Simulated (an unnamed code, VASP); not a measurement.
HClF2 in VASP and in the unnamed code

```xyz
4
Lattice="3.6932 0.0000 0.0000 -1.8466 3.1984 0.0000 0.0000 0.0000 6.0533" Properties=species:S:1:pos:R:3 pbc="T T T"
H     0.0000    0.0000    3.0267
Cl    0.0000    0.0000    0.0000
F     0.0000    0.0000    1.8937
F     0.0000    0.0000    4.1596
```

Alike in both runs: functional PBE; dispersion D3(BJ); k mesh 6 × 6 × 4; occupations gaussian, width 0.1 eV; no spin polarisation.

The unnamed code relaxed the structure, and its values are those at the end. VASP's run is a single point on that final structure, the one shown.

|  | VASP | unnamed code |
| --- | --- | --- |
| version | VASP 6.6.1 | unnamed code |
| potentials or method | VASP PAW PBE potentials, release 64 (H, Cl, F) | scalar-relativistic, plane waves, PAW |
| plane-wave cutoff (eV) | 520 | 420 |
| valence electrons in the cell | 22 | 22 |

|  | VASP | unnamed code | unnamed code less VASP |
| --- | --- | --- | --- |
| gap on the k mesh at the Fermi level (eV) | 1.08 | 1.07 | -0.009 |
| least direct gap on the mesh (eV) | 1.08 | 1.07 | -0.009 |
| pressure (GPa) | -0.1 | 0.2 | +0.24 |
| rms of the force components (eV/Å) | 0.039 | 0.005 | -0.0331 |

How long it took:

- unnamed code: 9.4 s of wall time on 1 thread of an Arm Neoverse V2, started by `dft run input.yaml --threads 1 --pin off --max-ram 2560MiB --backend cpu --events-out ev --progress --plain --runs-dir out`.

Each time is that of a single run on a shared host, so it is rough. The unnamed code's time covers its whole relaxation, of 7 steps. The unnamed code was a development build. These times show the scale of the cost.
